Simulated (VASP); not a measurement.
The system is Pt.

```xyz
1
Lattice="0.0000 1.9615 1.9615 1.9615 0.0000 1.9615 1.9615 1.9615 0.0000" Properties=species:S:1:pos:R:3 pbc="T T T"
Pt    0.0000    0.0000    0.0000
```

| Quantity | Value |
| --- | --- |
| Program | VASP 6.6.1 |
| Task | relaxation of cell and atoms |
| Functional | PBE |
| Potentials or basis | VASP PAW PBE potentials, release 64 (Pt) |
| Cutoff | 500 eV |
| k mesh | 17 × 17 × 17 |
| Occupations | fermi-dirac, width 0.05 eV |
| Spin | no spin polarisation |

At the start: pressure 9.3 GPa; volume 15.09 Å³/atom.

**Question.** Where does the relaxation end?

**Answer.** Over 4 steps the energy falls by 14.5 meV/atom and the volume is 15.62 Å³/atom (+3.5 %); space group Fm-3m (No. 225, to 0.1 Å) before and after.

The path:
```csv
step,energy change (eV),largest force (eV/Å),pressure (GPa),volume (Å³)
1,0.0000,0.0000,9.27,15.09
2,0.0735,0.0000,-17.40,17.08
3,-0.0145,0.0000,-0.29,15.64
4,-0.0145,0.0000,-0.02,15.62
```

Final structure:
```
CELL_PARAMETERS angstrom
0.00000 1.98395 1.98395
1.98395 0.00000 1.98395
1.98395 1.98395 0.00000
ATOMIC_POSITIONS crystal
Pt 0.00000 0.00000 0.00000
```

Time and hardware: the PBE cell relaxation behind this took 34 s (wall time) on one MPI rank of Intel Xeon 8481C. Command: `mpirun -np 1 vasp_std > vasp.out`. The host was shared with other jobs.
